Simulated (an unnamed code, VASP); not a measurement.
One calculation of RbY2, two programs

File INCAR:

```
ALGO     = Fast           # electronic algorithm
EDIFF    = 1E-7           # SCF threshold, eV
EDIFFG   = -0.01          # ionic threshold
ENCUT    = 600            # plane-wave cutoff, eV
GGA      = PE             # functional
IBRION   = 2              # ionic algorithm
ISIF     = 3              # what is computed and relaxed
ISMEAR   = 0              # smearing method
LASPH    = T              # aspherical terms in the spheres
LCHARG   = F              # write CHGCAR
LREAL    = F              # projectors in reciprocal space
LWAVE    = F              # write WAVECAR
NELM     = 80             # most SCF steps
NSW      = 100            # ionic steps
PREC     = Accurate       # precision mode
SIGMA    = 0.1            # smearing width, eV
```

The input KPOINTS:

```
k-points
0
Gamma
  12 12 14
```

POSCAR

```
RbY2
1.0
    6.4234133101      0.0000000000      0.0000000000
   -3.2117066550      5.5628391055      0.0000000000
    0.0000000000      0.0000000000      3.4381489408
Rb Y
1 2
Direct
    0.0000000000      0.0000000000      0.0000000000
    0.3333333333      0.6666666667      0.5000000000
    0.6666666667      0.3333333333      0.5000000000
```

Input for the unnamed code:

```yaml
crystal:
  lattice:
    - [6.4234133101, 0.0, 0.0]
    - [-3.211706655, 5.5628391055, 0.0]
    - [0.0, 0.0, 3.4381489408]
  atoms:
    - { symbol: Rb, position: [0.0, 0.0, 0.0] }
    - { symbol: "Y", position: [0.3333333333, 0.6666666667, 0.5] }
    - { symbol: "Y", position: [0.6666666667, 0.3333333333, 0.5] }
basis:
  ecutwfc: 420
kpoints:
  mp_grid: { grid: [12, 12, 14] }
hamiltonian:
  xc: pbe
scf:
  occupations: { method: gaussian, width: 0.1 }
output:
  forces: true
  stress: true
  eigenvalues: true
relax:
  adjacent_minimum: "off"
  f_tol: 0.01
  max_steps: 80
  cell: { stress_tol: 0.05 }
```

Alike in both runs: task relaxation of cell and atoms; functional PBE; k mesh 12 × 12 × 14; occupations gaussian, width 0.1 eV; no spin polarisation.

```csv
,VASP,unnamed code
version,VASP 6.6.1,unnamed code
potentials or method,"VASP PAW PBE potentials, release 64 (Rb_sv, Y_sv)","scalar-relativistic, plane waves, PAW"
plane-wave cutoff (eV),600,420
valence electrons in the cell,31,31
```

The unnamed code gave:

| Quantity | Value |
| --- | --- |
| gap on the k mesh at the Fermi level, each at its own relaxed structure (eV) | none |
| relaxed volume (Å³/atom) | 41.32 |
| relaxed length of the cell vector where the two differ most in proportion (Å) | 6.445 |

**Question.** Which values does VASP return?

**Answer.** gap on the k mesh at the Fermi level, each at its own relaxed structure (eV): none; relaxed volume (Å³/atom): 41.19; relaxed length of the cell vector where the two differ most in proportion (Å): 6.436.

A gap of «none» marks a metal or a gap that the smearing closes.

Run times:

|  | unnamed code | VASP |
| --- | --- | --- |
| wall time | 87 s | not given |
| run on | 1 thread | 1 core |
| processor | Arm Neoverse V1 | Intel Xeon 8259CL |
| launch command | `dft run input.yaml --threads 1 --pin off --max-ram 2560MiB --backend cpu --events-out ev --progress --plain --runs-dir out` | `mpirun -np 1 vasp_std > vasp.out` |

Each time is that of a single run on a shared host, so it is rough. The unnamed code's time covers its whole relaxation, of 4 steps. The unnamed code was a development build. These times show the scale of the cost.
